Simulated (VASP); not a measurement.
# LiCl2 (R-3m) in VASP: single point with PBEsol

Aim: the single point of LiCl2 with PBEsol.

Everything below comes from runs of VASP 6.6.1. Logs are shortened: lines on timing, memory, paths and dates and some standing lists are left out, and cuts for length are marked.

## (1) The cell of the first run

It takes space group R-3m (No. 166, trigonal). The conventional cell has a = 3.601 Å, b = 3.601 Å, c = 16.315 Å, α = 90.00°, β = 90.00°, γ = 120.00°. Li (site symmetry -3m) has 6 Cl at 2.48 Å within 3.3 Å. Cl (site symmetry 3m) has 3 Li at 2.48 Å and 12 Cl at 3.42 to 3.60 Å within 3.7 Å.

## (2) Single point, PBEsol

Input file INCAR:

```
SYSTEM = LiCl2
ALGO = Normal
EDIFF = 1E-6
ENCUT = 750
GGA = PS
GGA_COMPAT = .False.
ISIF = 2
ISMEAR = 1
LASPH = .True.
LCHARG = .False.
LREAL = .False.
LWAVE = .False.
NBANDS = 16
NELM = 120
PREC = Accurate
SIGMA = 0.0609
```

Input file KPOINTS:

```
k-points
0
Gamma
  9 9 9
  0 0 0
```

Input file POSCAR:

```
LiCl2
1.0
    1.1137130000     -3.4246120000      0.0000000000
    0.0000000000      1.8933980000     -3.0632300000
    5.8221030000      0.0000000000      0.0000000000
Li Cl
1 2
Direct
    0.0000000000      0.0000000000      0.0000000000
    0.5000000000      0.7500000000      0.7500000000
    0.5000000000      0.2500000000      0.2500000000
```

Potentials or basis: VASP PAW PBE potentials, release 64 (Li_sv, Cl).

Launch:

```sh
$ cat potpaw_PBE.64/Li_sv/POTCAR potpaw_PBE.64/Cl/POTCAR > POTCAR
$ mpirun -np 1 vasp_std > vasp.out
```

OUTCAR:

```text
SYSTEM = LiCl2
   EDIFF = 1E-6
   ENCUT = 750
   GGA = PS
   ISIF = 2
   ISMEAR = 1
   LASPH = .True.
   LREAL = .False.
   NELM = 120
   PREC = Accurate

 ion  position               nearest neighbor table
   1  0.000  0.000  0.000-   3 2.48   2 2.48   2 2.48   3 2.48   2 2.48   3 2.48
   2  0.500  0.750  0.750-   1 2.48   1 2.48   1 2.48
   3  0.500  0.250  0.250-   1 2.48   1 2.48   1 2.48

  LATTYP: Found a trigonal (rhomboedric) cell.
 ALAT       =     5.8221070704
 COS(alpha) =     0.8087089336

  Lattice vectors:

 A1 = (   4.7083900000,   1.5312140000,   3.0632300000)
 A2 = (   5.8221030000,   0.0000000000,   0.0000000000)
 A3 = (   4.7083900000,   3.4246120000,   0.0000000000)

Analysis of symmetry for initial positions (statically):
=====================================================================
 Subroutine PRICEL returns:
 Original cell was already a primitive cell.

 Routine SETGRP: Setting up the symmetry group for a
 trigonal (rhombohedral) supercell.

 Subroutine GETGRP returns: Found 12 space group operations
 (whereof 12 operations were pure point group operations)
 out of a pool of 12 trial point group operations.

The static configuration has the point symmetry D_3d.

Analysis of symmetry for dynamics (positions and initial velocities):
=====================================================================
 Subroutine PRICEL returns:
 Original cell was already a primitive cell.

 Routine SETGRP: Setting up the symmetry group for a
 trigonal (rhombohedral) supercell.

 Subroutine GETGRP returns: Found 12 space group operations
 (whereof 12 operations were pure point group operations)
 out of a pool of 12 trial point group operations.

The dynamic configuration has the point symmetry D_3d.

 Subroutine INISYM returns: Found 12 space group operations
 (whereof 12 operations are pure point group operations),
 and found     1 'primitive' translations

----------------------------------------------------------------------------------------

                                     Primitive cell

  volume of cell :      61.0760

  direct lattice vectors                    reciprocal lattice vectors
     1.113713000 -3.424612000  0.000000000     0.000000000 -0.292003882 -0.180489081
     0.000000000  1.893398000 -3.063230000     0.000000000  0.000000000 -0.326452797
     5.822103000  0.000000000  0.000000000     0.171759242  0.055857569  0.034525847

  length of vectors
     3.601155925  3.601157317  5.822103000     0.343282064  0.326452797  0.183884038

  position of ions in fractional coordinates (direct lattice)
     0.000000000  0.000000000  0.000000000
     0.500000000  0.750000000  0.750000000
     0.500000000  0.250000000  0.250000000

  ion indices of the primitive-cell ions
   primitive index   ion index
                 1           1
                 2           2
                 3           3

----------------------------------------------------------------------------------------

 KPOINTS: k-points

Automatic generation of k-mesh.
 Grid dimensions read from file:
 generate k-points for:    9    9    9

 Generating k-lattice:

  Cartesian coordinates                     Fractional coordinates (reciprocal lattice)
     0.000000000 -0.032444876 -0.020054342     0.111111111 -0.000000000  0.000000000
     0.000000000  0.000000000 -0.036272533     0.000000000  0.111111111  0.000000000
     0.019084360  0.006206397  0.003836205     0.000000000 -0.000000000  0.111111111

  Length of vectors
     0.038142452  0.036272533  0.020431560

  Shift w.r.t. Gamma in fractional coordinates (k-lattice)
     0.000000000  0.000000000  0.000000000

 Subroutine IBZKPT returns following result:
 ===========================================

 Found     85 irreducible k-points:

 Following reciprocal coordinates:
            Coordinates               Weight
  0.000000  0.000000  0.000000      1.000000
  0.111111  0.000000  0.000000      6.000000
  0.222222 -0.000000  0.000000      6.000000
  0.333333 -0.000000  0.000000      6.000000
  0.444444 -0.000000  0.000000      6.000000
  0.000000  0.111111  0.000000      6.000000
[... 16 lines left out ...]
  0.222222  0.444444  0.000000     12.000000
 -0.333333  0.444444  0.000000     12.000000
 [... further k-points ...]
   k-points           NKPTS =     85   k-points in BZ     NKDIM =     85   number of bands    NBANDS=     16
   number of dos      NEDOS =    301   number of ions     NIONS =      3
   total plane-waves  NPLWV =  55296
   dimension x,y,z NGX =    32 NGY =   32 NGZ =   54
   dimension x,y,z NGXF=    64 NGYF=   64 NGZF=  108
   ions per type =               1   2
   NGX,Y,Z   is equivalent  to a cutoff of  14.77, 14.77, 15.42 a.u.
   NGXF,Y,Z  is equivalent  to a cutoff of  29.55, 29.55, 30.84 a.u.
 SYSTEM =  LiCl2
   PREC   = accura    normal or accurate (medium, high low for compatibility)
   ISTART =      0    job   : 0-new  1-cont  2-samecut
   ICHARG =      2    charge: 1-file 2-atom 10-const
   ISPIN  =      1    spin polarized calculation?
   LNONCOLLINEAR =      F non collinear calculations
   LSORBIT =      F    spin-orbit coupling
   LASPH  =      T    aspherical Exc in radial PAW
   ENCUT  =  750.0 eV  55.12 Ry    7.42 a.u.   8.04  8.04 13.00*2*pi/ulx,y,z
   NELM   =    120;   NELMIN=  2; NELMDL= -5     # of ELM steps
   EDIFF  = 0.1E-05   stopping-criterion for ELM
   LREAL  =      F    real-space projection
   EDIFFG = 0.1E-04   stopping-criterion for IOM
   NSW    =      0    number of steps for IOM
   IBRION =     -1    ionic relax: 0-MD 1-quasi-New 2-CG
   NFREE  =      0    steps in history (QN), initial steepest desc. (CG)
   ISIF   =      2    stress and relaxation
   ISYM   =      2    0-nonsym 1-usesym 2-fastsym
   POTIM  = 0.5000    time-step for ionic-motion
   TEBEG  =    0.0;   TEEND  =   0.0 temperature during run
   PSTRESS=    0.0 pullay stress
   NELECT =      17.0000    total number of electrons
   NUPDOWN=      -1.0000    fix difference up-down
   EMIN   =  10.00;   EMAX   =-10.00  energy-range for DOS
   EFERMI =   0.00;   METHOD = LEGACY
   ISMEAR =     1;   SIGMA  =   0.06  broadening in eV -4-tet -1-fermi 0-gaus
   EFERMI_NEDOS =   21; number of points for ismear=-14 and -15
   IALGO  =     38    algorithm
   IMIX   =      4    mixing-type and parameters
     AMIX     =   0.40;   BMIX     =  1.00
     AMIX_MAG =   1.60;   BMIX_MAG =  1.00
  volume/ion in A,a.u.               =      20.36       137.39
  Fermi-wavevector in a.u.,A,eV,Ry     =   1.068893  2.019915 15.545091  1.142532
  Thomas-Fermi vector in A             =   2.204555
   LORBIT       =      0    0 simple, 1 ext, 2 COOP (PROOUT), +10 PAW based schemes
   GGA     = PS    functional components
   LHFCALC =     F    Hartree Fock is set to
   AEXX    =    0.0000 exact exchange contribution
   IVDW    =     0    specifies the selected vdW correction
   LEPSILON=     F    determine dielectric tensor
   LRPA    =     F    only Hartree local field effects (RPA)
 non-spin polarized calculation
 Methfessel and Paxton  Order N= 1 SIGMA  =   0.06
  energy-cutoff  :      750.00
  volume of cell :       61.08
 maximum number of plane-waves:      2866
   NGX = 17   NGY = 17   NGZ = 25

 number of electron      17.0000000 magnetization

 Free energy of the ion-electron system (eV)
  ---------------------------------------------------
  ext. energy  EPLUGINS =         0.00000000
  ---------------------------------------------------
  free energy    TOTEN  =        -8.52355343 eV

  energy without entropy =       -8.52346282  energy(sigma->0) =       -8.52352322

 E-fermi :  -0.2890     XC(G=0):  -8.7136

 val. band max:       -0.2911271474   @ k =   0.4444  -0.0000   0.0000
 cond. band min:      -0.2876579088   @ k =  -0.1111   0.0000   0.2222
 fundamental gap:      0.0034692386
 Fermi energy:        -0.2889752867

 k-point     1 :       0.0000    0.0000    0.0000
  band No.  band energies     occupation
      1     -42.7413      2.00000
      2     -13.8991      2.00000
      3     -13.0295      2.00000
      4      -3.1208      2.00000
      5      -0.5537      2.00000
      6      -0.5537      2.00000
[... 8 lines left out ...]
     15      12.1393      0.00000
     16      13.4762      0.00000

 k-point     2 :       0.1111    0.0000    0.0000
  band No.  band energies     occupation
      1     -42.7410      2.00000
      2     -13.8313      2.00000
      3     -13.0180      2.00000
      4      -3.0048      2.00000
      5      -0.8189      2.00000
      6      -0.6685      2.00000
[... 8 lines left out ...]
     15      12.3235      0.00000
     16      13.3533      0.00000

 k-point     3 :       0.2222   -0.0000    0.0000
  band No.  band energies     occupation
      1     -42.7403      2.00000
      2     -13.6513      2.00000
      3     -12.9875      2.00000
      4      -2.7830      2.00000
      5      -1.5387      2.00000
      6      -1.2257      2.00000
[... 8 lines left out ...]
     15      12.1626      0.00000
     16      12.8612      0.00000

 k-point     4 :       0.3333   -0.0000    0.0000
  band No.  band energies     occupation
      1     -42.7394      2.00000
      2     -13.4298      2.00000
      3     -12.9504      2.00000
      4      -2.8306      2.00000
      5      -2.4717      2.00000
      6      -1.2489      2.00000
[... 8 lines left out ...]
     15      12.2698      0.00000
     16      13.4987      0.00000

 k-point     5 :       0.4444   -0.0000    0.0000
  band No.  band energies     occupation
      1     -42.7389      2.00000
      2     -13.2734      2.00000
      3     -12.9250      2.00000
      4      -3.0457      2.00000
      5      -3.0242      2.00000
      6      -1.3560      2.00000
[... 8 lines left out ...]
     15      13.3069      0.00000
     16      14.4009      0.00000

 k-point     6 :       0.0000    0.1111    0.0000
  band No.  band energies     occupation
      1     -42.7410      2.00000
      2     -13.8380      2.00000
      3     -13.0090      2.00000
      4      -3.0252      2.00000
      5      -0.8796      2.00000
      6      -0.6179      2.00000
[... 8 lines left out ...]
     15      12.3775      0.00000
     16      13.3928      0.00000

 k-point     7 :       0.1111    0.1111    0.0000
  band No.  band energies     occupation
      1     -42.7405      2.00000
      2     -13.7109      2.00000
      3     -12.9925      2.00000
      4      -2.8167      2.00000
      5      -1.2963      2.00000
      6      -1.0700      2.00000
[... 8 lines left out ...]
     15      12.3149      0.00000
     16      12.8718      0.00000

 k-point     8 :       0.2222    0.1111    0.0000
  band No.  band energies     occupation
      1     -42.7397      2.00000
      2     -13.5030      2.00000
      3     -12.9655      2.00000
      4      -2.6867      2.00000
      5      -2.0218      2.00000
      6      -1.5148      2.00000
[... 8 lines left out ...]
     15      11.6514      0.00000
     16      12.8095      0.00000

 k-point     9 :       0.3333    0.1111    0.0000
  band No.  band energies     occupation
      1     -42.7390      2.00000
      2     -13.3046      2.00000
      3     -12.9402      2.00000
      4      -2.8703      2.00000
      5      -2.7684      2.00000
      6      -1.4957      2.00000
[... 8 lines left out ...]
     15      12.4997      0.00000
     16      13.5849      0.00000
[... 172 lines left out ...]
 k-point    19 :       0.3333    0.3333    0.0000
  band No.  band energies     occupation
      1     -42.7385      2.00000
      2     -13.0396      2.00000
      3     -13.0396      2.00000
      4      -2.6553      2.00000
      5      -2.3559      2.00000
      6      -2.2103      2.00000
[... 8 lines left out ...]
     15      11.8822      0.00000
     16      13.2781      0.00000

 k-point    20 :      -0.2222    0.3333    0.0000
  band No.  band energies     occupation
      1     -42.7397      2.00000
      2     -13.5369      2.00000
      3     -12.9260      2.00000
      4      -2.5825      2.00000
      5      -1.8824      2.00000
      6      -1.6564      2.00000
[... 8 lines left out ...]
     15      11.6722      0.00000
     16      12.6139      0.00000

 k-point    21 :       0.0000    0.4444    0.0000
  band No.  band energies     occupation
      1     -42.7389      2.00000
      2     -13.2007      2.00000
      3     -13.0138      2.00000
      4      -2.5486      2.00000
      5      -2.4111      2.00000
      6      -1.7390      2.00000
[... 8 lines left out ...]
     15      11.7354      0.00000
     16      12.7718      0.00000

 k-point    22 :       0.1111    0.4444    0.0000
  band No.  band energies     occupation
      1     -42.7387      2.00000
      2     -13.1242      2.00000
      3     -13.0416      2.00000
      4      -2.5548      2.00000
      5      -2.4478      2.00000
      6      -1.6599      2.00000
[... 8 lines left out ...]
     15      11.8807      0.00000
     16      12.9200      0.00000

 k-point    23 :       0.2222    0.4444    0.0000
  band No.  band energies     occupation
      1     -42.7386      2.00000
      2     -13.1643      2.00000
      3     -12.9648      2.00000
      4      -2.4661      2.00000
      5      -2.3298      2.00000
      6      -2.0149      2.00000
[... 8 lines left out ...]
     15      11.5786      0.00000
     16      12.6065      0.00000

 k-point    24 :      -0.3333    0.4444    0.0000
  band No.  band energies     occupation
      1     -42.7390      2.00000
      2     -13.3086      2.00000
      3     -12.9414      2.00000
      4      -2.4230      2.00000
      5      -2.2474      2.00000
      6      -2.0393      2.00000
[... 8 lines left out ...]
     15      11.7457      0.00000
     16      12.6237      0.00000

 [... further k-points ...]

------------------------ aborting loop because EDIFF is reached ----------------------------------------

  FORCE on cell =-STRESS in cart. coord.  units (eV):
  Direction    XX          YY          ZZ          XY          YZ          ZX
  --------------------------------------------------------------------------------------
  -------------------------------------------------------------------------------------
  Total       -1.1110403     -0.4669591     -0.4198879     -0.2342343     -0.0470847     -0.1447818
  in kB      -29.1453677    -12.2495051    -11.0147095     -6.1445513     -1.2351506     -3.7979892
  external PRESSURE =     -17.4698608 kB  Pullay stress =       0.0000000 kB

 VOLUME and BASIS-vectors are now :
 -----------------------------------------------------------------------------
  energy-cutoff  :      750.00
  volume of cell :       61.08
      direct lattice vectors                 reciprocal lattice vectors
     1.113713000 -3.424612000  0.000000000     0.000000000 -0.292003882 -0.180489081
     0.000000000  1.893398000 -3.063230000     0.000000000  0.000000000 -0.326452797
     5.822103000  0.000000000  0.000000000     0.171759242  0.055857569  0.034525847

 POSITION                                       TOTAL-FORCE (eV/Angst)
 -----------------------------------------------------------------------------------
      0.00000      0.00000      0.00000         0.000000     -0.000000     -0.000000
      4.92343     -0.29226     -2.29742         0.037098      0.012065      0.007457
      2.01238     -1.23896     -0.76581        -0.037098     -0.012065     -0.007457
 -----------------------------------------------------------------------------------
    total drift:                               -0.000000     -0.000000     -0.000000

  FREE ENERGIE OF THE ION-ELECTRON SYSTEM (eV)
  ---------------------------------------------------
  free  energy   TOTEN  =        -8.5235534258 eV

  energy  without entropy=       -8.5234628154  energy(sigma->0) =       -8.52352322
```

Wall time 1.7 min (1 thread of Intel Xeon 8481C, shared host); peak memory 0.29 GiB.

What came out:

* Free energy: -8.5236 eV
* Pressure: -1.7 GPa
* Largest force: 0.040 eV/Å
* Band gap on the k mesh: zero (an odd number of electrons rules out a gap without spin polarisation)

Forces on the atoms (eV/Å):
```
Li   0.000  0.000  0.000
Cl   0.037  0.012  0.007
Cl  -0.037 -0.012 -0.007
```

Caveat: the PAW data sets were made with another functional, which shifts forces and pressure a little; an odd number of electrons without spin polarisation forces a metal; a magnetic or distorted state may lie lower.
